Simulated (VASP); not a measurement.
# BP in VASP: notebook, part 2 of 2

VASP 6.6.1. The steps go on from the part before.

### 3 Single point, LDA

This run uses another cell than the first one.

INCAR

```
  PREC = Accurate
  ENCUT = 420
  EDIFF = 1E-6
  ISMEAR = 0
  SIGMA = 0.02
  LREAL = False
  LASPH = True
  NELM = 120
  ALGO = Normal
  ISIF = 2
  LWAVE = False
  LCHARG = False
  LDIPOL = True
  IDIPOL = 3
  DIPOL = 0.5 0.5 0.500
  GGA = CA
  NBANDS = 11
  GGA_COMPAT = False
  NELMDL = -8
```

KPOINTS

```
regular mesh
0
Gamma
  12 12 1
```

POSCAR

```
BP
1.0
    3.1250000000      0.0000000000      0.0000000000
   -1.5625000000      2.7063293868      0.0000000000
    0.0000000000      0.0000000000     28.0000000000
B P
1 1
Direct
    0.3333333333      0.6666666667      0.5178571429
    0.6666666667      0.3333333333      0.4821428571
```

Potentials or basis: VASP PAW LDA potentials, release 64 (B, P).

The run is started by

```bash
cat potpaw_LDA.64/B/POTCAR potpaw_LDA.64/P/POTCAR > POTCAR
mpirun -np 1 vasp_std > vasp.out
```

OUTCAR:

```text
PREC = Accurate
   ENCUT = 420
   EDIFF = 1E-6
   ISMEAR = 0
   LREAL = False
   LASPH = True
   NELM = 120
   ISIF = 2
   GGA = CA
   NELMDL = -8

 ion  position               nearest neighbor table
   1  0.333  0.667  0.518-   2 2.06   2 2.06   2 2.06
   2  0.667  0.333  0.482-   1 2.06   1 2.06   1 2.06

  LATTYP: Found a hexagonal cell.
 ALAT       =     3.1250000000
 C/A-ratio  =     8.9600000000

  Lattice vectors:

 A1 = (   3.1250000000,   0.0000000000,   0.0000000000)
 A2 = (  -1.5625000000,   2.7063293868,   0.0000000000)
 A3 = (   0.0000000000,   0.0000000000,  28.0000000000)

Analysis of symmetry for initial positions (statically):
=====================================================================
 Subroutine PRICEL returns:
 Original cell was already a primitive cell.

 Routine SETGRP: Setting up the symmetry group for a
 hexagonal supercell.

 Subroutine GETGRP returns: Found  6 space group operations
 (whereof  6 operations were pure point group operations)
 out of a pool of 24 trial point group operations.

The static configuration has the point symmetry C_3v.

Analysis of symmetry for dynamics (positions and initial velocities):
=====================================================================
 Subroutine PRICEL returns:
 Original cell was already a primitive cell.

 Routine SETGRP: Setting up the symmetry group for a
 hexagonal supercell.

 Subroutine GETGRP returns: Found  6 space group operations
 (whereof  6 operations were pure point group operations)
 out of a pool of 24 trial point group operations.

The dynamic configuration has the point symmetry C_3v.

 Subroutine INISYM returns: Found  6 space group operations
 (whereof  6 operations are pure point group operations),
 and found     1 'primitive' translations

----------------------------------------------------------------------------------------

                                     Primitive cell

  volume of cell :     236.8038

  direct lattice vectors                    reciprocal lattice vectors
[... 120 lines left out ...]
 dipolmoment           0.000000      0.000000      0.009938 electrons x Angstroem

 number of electron       8.0000000 magnetization

 dipolmoment           0.000000      0.000000     -0.011843 electrons x Angstroem

 Free energy of the ion-electron system (eV)
  ---------------------------------------------------
  ext. energy  EPLUGINS =         0.00000000
  ---------------------------------------------------
  free energy    TOTEN  =       -11.01356548 eV

  energy without entropy =      -11.01209899  energy(sigma->0) =      -11.01283224

 E-fermi :  -3.2702     XC(G=0):  -1.7397

 val. band max:       -3.2874525313   @ k =   0.0833   0.0833   0.0000
 cond. band min:      -3.2698576723   @ k =   0.4167   0.0833   0.0000
 fundamental gap:      0.0175948590
 Fermi energy:        -3.2702496843

 k-point     1 :       0.0000    0.0000    0.0000
  band No.  band energies     occupation
      1     -16.4554      2.00000
      2      -8.4926      2.00000
      3      -3.1453      0.00000
      4      -2.4519      0.00000
      5      -2.4519      0.00000
      6       0.8620      0.00000
      7       1.1168      0.00000
      8       1.4342      0.00000
      9       1.6141      0.00000
     10       1.9612      0.00000
     11       1.9612      0.00000
[... 239 lines left out ...]
 k-point    19 :       0.3333    0.3333    0.0000
  band No.  band energies     occupation
      1     -12.4467      2.00000
      2     -10.2290      2.00000
      3      -8.2026      2.00000
      4      -4.6853      2.00000
      5      -3.2437      0.06075
      6      -0.1001      0.00000
      7       3.2515      0.00000
      8       4.3253      0.00000
      9       5.9756      0.00000
     10       7.2221      0.00000
     11       7.4191      0.00000

------------------------ aborting loop because EDIFF is reached ----------------------------------------

 vacuum level on the upper side and lower side of the slab       (xc-potential included)        -0.132         0.116

  FORCE on cell =-STRESS in cart. coord.  units (eV):
  Direction    XX          YY          ZZ          XY          YZ          ZX
  --------------------------------------------------------------------------------------
  -------------------------------------------------------------------------------------
  Total       -1.4239003     -1.4239003     -5.0479815      0.0000000      0.0000000      0.0000000
  in kB       -9.6338853     -9.6338853    -34.1538470      0.0000000      0.0000000      0.0000000
  external PRESSURE =     -17.8072059 kB  Pullay stress =       0.0000000 kB

 VOLUME and BASIS-vectors are now :
 -----------------------------------------------------------------------------
  energy-cutoff  :      420.00
  volume of cell :      236.80
      direct lattice vectors                 reciprocal lattice vectors
     3.125000000  0.000000000  0.000000000     0.320000000  0.184752086  0.000000000
    -1.562500000  2.706329387  0.000000000     0.000000000  0.369504172  0.000000000
     0.000000000  0.000000000 28.000000000     0.000000000  0.000000000  0.035714286

 POSITION                                       TOTAL-FORCE (eV/Angst)
 -----------------------------------------------------------------------------------
     -0.00000      1.80422     14.50000        -0.000000      0.000000     -5.044631
      1.56250      0.90211     13.50000         0.000000     -0.000000      5.044631
 -----------------------------------------------------------------------------------
    total drift:                               -0.000000      0.000000      0.000097

  FREE ENERGIE OF THE ION-ELECTRON SYSTEM (eV)
  ---------------------------------------------------
  free  energy   TOTEN  =       -11.0135654782 eV

  energy  without entropy=      -11.0120989936  energy(sigma->0) =      -11.01283224

 vacuum level on the upper side and lower side of the slab         1.046         1.300
```

Run time: 75 s. Hardware: 1 thread of Intel Xeon (Emerald Rapids), shared host; peak memory 0.26 GiB.

What came out:

- Free energy: -11.0136 eV
- Largest force: 5.045 eV/Å
- Band gap on the k mesh: zero (bands 4 and 5 overlap by 1.00 eV)

Forces on the atoms (eV/Å):
```
B    0.000  0.000 -5.045
P    0.000  0.000  5.045
```

Levels at points of the mesh, in eV from the Fermi level:
| k point | band 1 | band 2 | band 3 | band 4 | band 5 | band 6 | band 7 | band 8 | band 9 |
| --- | --- | --- | --- | --- | --- | --- | --- | --- | --- |
| (0.00, 0.00, 0.00) | -13.19 | -5.22 | 0.12 | 0.82 | 0.82 | 4.13 | 4.39 | 4.70 | 4.88 |
| (0.50, 0.00, 0.00) | -9.95 | -7.40 | -2.18 | -1.51 | -0.18 | 3.50 | 4.88 | 6.83 | 7.24 |

### 4 Single point, LDA

This run uses another cell than the first one.

INCAR

```
SYSTEM = BP
PREC = Accurate
ENCUT = 420
EDIFF = 1E-6
ISMEAR = 0
SIGMA = 0.02
LREAL = .FALSE.
LASPH = .TRUE.
NELM = 120
ALGO = Normal
ISIF = 2
LWAVE = .FALSE.
LCHARG = .FALSE.
LDIPOL = .TRUE.
IDIPOL = 3
DIPOL = 0.5 0.5 0.500
NBANDS = 11
GGA_COMPAT = .FALSE.
NELMDL = -8
```

KPOINTS

```
Automatic mesh
0
G
  12 12 1
  0 0 0
```

POSCAR

```
BP
1.0
    3.3090000000      0.0000000000      0.0000000000
   -1.6545000000      2.8656780611      0.0000000000
    0.0000000000      0.0000000000     28.0000000000
B P
1 1
Direct
    0.3333333333      0.6666666667      0.5153035714
    0.6666666667      0.3333333333      0.4846964286
```

The run is started by

```bash
cat potpaw_LDA.64/B/POTCAR potpaw_LDA.64/P/POTCAR > POTCAR
mpirun -np 1 vasp_std > vasp.out
```

Run time: 2.5 min. Hardware: 1 thread of Intel Xeon 8481C, shared host; peak memory 0.25 GiB.

It converged, with:

| Property | Result |
| --- | --- |
| Free energy | -11.4587 eV |
| Largest force | 4.885 eV/Å |
| Band gap on the k mesh | 0.15 eV (least direct gap 1.04 eV) |

Forces in eV/Å, atoms in the order of the input:
```
B    0.000  0.000 -4.885
P    0.000  0.000  4.885
```

Levels at points of the mesh, in eV from the valence-band top:
| k point | band 2 | band 3 | band 4 | band 5 | band 6 | band 7 |
| --- | --- | --- | --- | --- | --- | --- |
| (0.00, 0.00, 0.00) | -4.46 | 0.00 | 0.00 | 1.04 | 4.34 | 4.55 |
| (0.50, 0.00, 0.00) | -7.05 | -1.95 | -1.85 | 0.18 | 3.13 | 5.39 |

Caveat: semilocal functionals underestimate gaps, and a narrow one can read as zero.

### 5 Single point, LDA

This run uses another cell than the first one.

INCAR is that of step 4.

KPOINTS is that of step 4.

POSCAR

```
BP
1.0
    3.0630000000      0.0000000000      0.0000000000
   -1.5315000000      2.6526358118      0.0000000000
    0.0000000000      0.0000000000     28.0000000000
B P
1 1
Direct
    0.3333333333      0.6666666667      0.5101964286
    0.6666666667      0.3333333333      0.4898035714
```

The run is started by

```bash
cat potpaw_LDA.64/B/POTCAR potpaw_LDA.64/P/POTCAR > POTCAR
mpirun -np 1 vasp_std > vasp.out
```

It took 39 s on 1 thread of Intel Xeon 8481C, shared host; peak memory 0.22 GiB.

It converged, with:

```
Free energy            : -12.7170 eV
Largest force          : 2.254 eV/Å
Band gap on the k mesh : 1.10 eV (least direct gap 1.27 eV)
```

Forces on the atoms (eV/Å):
```
B    0.000  0.000 -2.254
P    0.000  0.000  2.254
```

Levels at points of the mesh, in eV from the valence-band top:
```
           k point  band 2  band 3  band 4  band 5  band 6  band 7
(0.00, 0.00, 0.00)   -4.42    0.00    0.00    2.33    4.98    5.23
(0.50, 0.00, 0.00)   -7.89   -2.35   -1.06    1.14    4.00    7.39
```

### 6 Overview

| cell | gap on the mesh (eV) | largest force (eV/Å) |
| --- | --- | --- |
| a = 3.186, b = 3.186, c = 28.000 Å, angles 90.0, 90.0, 120.0°, 2 atoms, atomic positions A | 0.99 | 0.96 |
| a = 3.125, b = 3.125, c = 28.000 Å, angles 90.0, 90.0, 120.0°, 2 atoms, atomic positions B | none | 5.04 |
| a = 3.309, b = 3.309, c = 28.000 Å, angles 90.0, 90.0, 120.0°, 2 atoms, atomic positions C | 0.15 | 4.89 |
| a = 3.063, b = 3.063, c = 28.000 Å, angles 90.0, 90.0, 120.0°, 2 atoms, atomic positions D | 1.10 | 2.25 |

Alike in all rows: task single point; level LDA; potentials or basis VASP PAW LDA potentials, release 64 (B, P); no spin polarisation; k mesh 12 × 12 × 1; cutoff (eV) 420; smearing gaussian 0.02 eV.

Caveats: semilocal functionals underestimate gaps, and a narrow one can read as zero (at least some runs).

Absolute energies hang on the potentials; compare differences alone.
